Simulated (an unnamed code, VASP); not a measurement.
One calculation of HfSi2N2, two programs

```
Hf Si N
1.0
     0.00000    2.47720    5.46061
     2.45020    0.00000    5.46061
     2.45020    2.47720    0.00000
Hf Si N
1 2 2
Direct
  0.00000 0.00000 0.00000
  0.75000 0.75000 0.75000
  0.25000 0.25000 0.25000
  0.36120 0.36120 0.63880
  0.63880 0.63880 0.36120
```

Change from the starting cell: species swapped into the SrFe2As2 type (Fmmm, No. 69).

Alike in both runs: task relaxation of cell and atoms; functional PBE; k mesh 6 × 6 × 6; occupations gaussian, width 0.1 eV; no spin polarisation.

|  | VASP | unnamed code |
| --- | --- | --- |
| version | VASP 6.6.1 | unnamed code |
| potentials or method | VASP PAW PBE potentials, release 64 (Hf_pv, Si, N) | scalar-relativistic, plane waves, PAW |
| plane-wave cutoff (eV) | 600 | 420 |
| valence electrons in the cell | 28 | 44 |

|  | VASP | unnamed code | unnamed code less VASP |
| --- | --- | --- | --- |
| gap on the k mesh at the Fermi level, each at its own relaxed structure (eV) | none | none | - |
| relaxed volume (Å³/atom) | 11.83 | 11.93 | +0.098 |
| relaxed length of the cell vector where the two differ most in proportion (Å) | 4.079 | 4.103 | +0.0240 |

A gap of «none» marks a metal or a gap that the smearing closes. VASP's potentials hold 28 valence electrons a cell and the unnamed code's 44, so a difference there can come from the potentials and not from the codes.

Spin-orbit coupling is off throughout.

Cost of the runs:

- unnamed code: 253 s of wall time on 1 thread of an Intel Xeon at 2.5 GHz (Skylake/Cascade Lake), started by `dft run input.yaml --threads 1 --pin off --max-ram 2560MiB --backend cpu --events-out ev --progress --plain --runs-dir out`.

Each time is that of a single run on a host shared with other jobs, which can slow it. The unnamed code's time covers its whole relaxation, of 20 steps. The unnamed code was a development build.
